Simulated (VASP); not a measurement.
**KI: single point with PBEsol**

The system is KI.

```
CELL_PARAMETERS angstrom
4.29120 0.00000 0.00000
0.00000 4.29120 0.00000
0.00000 0.00000 4.46284
ATOMIC_POSITIONS crystal
K 0.00000 0.00000 0.00000
I 0.50000 0.50000 0.50000
```

This cell differs from its parent crystal: strain +0.000 along x and y, +0.040 along z.

| Property | Result |
| --- | --- |
| Program | VASP 6.6.1 |
| Task | single point |
| Functional | PBEsol |
| Potentials or basis | VASP PAW PBE potentials, release 64 (K_sv, I) |
| Cutoff | 520 eV |
| k mesh | 6 × 6 × 6 |
| Occupations | gaussian, width 0.05 eV |
| Spin | no spin polarisation |
| Dipole correction | no |
| Further INCAR settings | ALGO = Normal; EDIFF = 1e-06; NBANDS = 15 |

```yaml
Pressure: -1.0 GPa
Band_gap_on_the_k_mesh: 3.01 eV (least direct gap 3.33 eV)
```

Stress tensor (GPa, compression positive):
```
-0.61  0.00  0.00
 0.00 -0.61  0.00
 0.00  0.00 -1.66
```

Levels at points of the mesh, in eV from the valence-band top:
```tsv
k point	band 4	band 5	band 6	band 7	band 8	band 9	band 10	band 11	band 12	band 13
(0.00, 0.00, 0.00)	-12.82	-11.17	-0.58	-0.33	-0.33	3.01	4.61	4.76	8.19	8.19
(0.50, 0.00, 0.00)	-12.80	-10.89	-2.27	-0.49	-0.23	5.14	6.04	6.77	6.92	8.18
(0.50, 0.50, 0.00)	-12.79	-10.82	-1.70	-1.70	-0.19	3.84	5.35	6.49	6.49	8.58
(0.00, 0.00, 0.50)	-12.81	-10.93	-2.25	-0.28	-0.28	5.20	6.03	6.59	6.94	8.62
(0.50, 0.00, 0.50)	-12.80	-10.87	-1.77	-1.66	0.00	3.74	5.61	6.77	6.84	8.59
(0.50, 0.50, 0.50)	-12.85	-10.70	-1.67	-1.67	-1.58	5.39	5.45	5.45	8.43	8.67
```

Run time: 37 s on 1 thread of Intel(R) Xeon(R) Platinum 8259CL CPU @ 2.50GHz (Skylake/Cascade Lake), with other jobs on the host, peak memory 0.21 GiB.

Caveat: the cell differs from its parent crystal (strain +0.000 along x and y, +0.040 along z); the PAW data sets were made with another functional, which shifts forces and pressure a little; spin-orbit coupling is left out, which moves the levels of the heavy elements. A k mesh can miss the band edges.
